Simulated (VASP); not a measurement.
Here is a VASP 6.6.1 calculation.

File INCAR:

```
SYSTEM = BeCd4Te
PREC = Accurate
ENCUT = 600
EDIFF = 1E-6
ISMEAR = 0
SIGMA = 0.1
LREAL = .FALSE.
LASPH = .TRUE.
NELM = 120
ALGO = Normal
ISIF = 2
LWAVE = .FALSE.
LCHARG = .FALSE.
GGA = PE
NBANDS = 37
GGA_COMPAT = .FALSE.
```

Contents of KPOINTS:

```
regular mesh
0
G
  12 12 4
  0 0 0
```

POSCAR

```
BeCd4Te
1.0
    3.8079680731      0.0000000000      0.0000000000
   -1.9039840366      3.2977970881      0.0000000000
    0.0000000000      0.0000000000     11.6341932365
Be Cd Te
1 4 1
Direct
    0.3333333333      0.6666666667      0.0847873632
    0.6666666667      0.3333333333      0.2415047105
    0.0000000000      0.0000000000      0.4227512372
    0.3333333333      0.6666666667      0.6009448449
    0.6666666667      0.3333333333      0.7780732216
    0.0000000000      0.0000000000      0.9989386226
```

Potentials or basis: VASP PAW PBE potentials, release 64 (Be, Cd, Te).

Run with:

```bash
$ cat potpaw_PBE.64/Be/POTCAR potpaw_PBE.64/Cd/POTCAR potpaw_PBE.64/Te/POTCAR > POTCAR
$ mpirun -np 1 vasp_std > vasp.out
```

(1) Estimate the band gap on the k mesh.

(2) Predict the pressure.

Answers

(1) zero (bands 28 and 29 overlap by 2.36 eV).

(2) 0.1 GPa.

Caveat: spin-orbit coupling is left out, which moves the levels of the heavy elements.

Cost: the PBE single point behind this (6 atoms in its input) took 12 min of wall time on one MPI rank of virtual AMD Turin. The host was shared, so the time is rough.
